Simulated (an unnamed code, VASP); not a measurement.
Al2Cu: VASP beside the unnamed code

```
Al Cu
1.0
     4.31350    0.00000    0.00000
     0.00000    4.31350    0.00000
     0.00000    0.00000    2.88473
Al Cu
2 1
Direct
  0.50000 0.00000 0.50000
  0.00000 0.50000 0.50000
  0.00000 0.00000 0.00000
```

Alike in both runs: task single point; functional PBE; k mesh 10 × 10 × 14; occupations gaussian, width 0.15 eV; no spin polarisation.

|  | VASP | unnamed code |
| --- | --- | --- |
| version | VASP 6.6.1 | unnamed code |
| potentials or method | VASP PAW PBE potentials, release 64 (Al, Cu) | scalar-relativistic, plane waves, PAW |
| plane-wave cutoff (eV) | 520 | 520 |
| valence electrons in the cell | 17 | 25 |

```csv
,VASP,unnamed code,unnamed code less VASP
gap on the k mesh at the Fermi level (eV),none,none,-
pressure (GPa),-6.3,-6.3,0.00
"traceless stress, the component that is largest in VASP (GPa)",0.99,1.03,+0.039
```

A gap of «none» marks a metal or a gap that the smearing closes. VASP's potentials hold 17 valence electrons a cell and the unnamed code's 25, so a difference there can come from the potentials and not from the codes.

Time and hardware:

|  | VASP | unnamed code |
| --- | --- | --- |
| wall time | not given | 14 s |
| run on | 1 core | 2 threads |
| processor | Intel Xeon Platinum 8559C (Emerald Rapids) | Arm Neoverse N1 |
| launch command | `mpirun -np 1 vasp_std > vasp.out` | `dft run input.yaml --threads 2 --pin off --max-ram 4096MiB --backend cpu --events-out ev --progress --plain --runs-dir out` |

Each time is that of a single run on a host shared with other jobs, which can slow it. A time includes anything else that the run computed. The unnamed code was a development build.
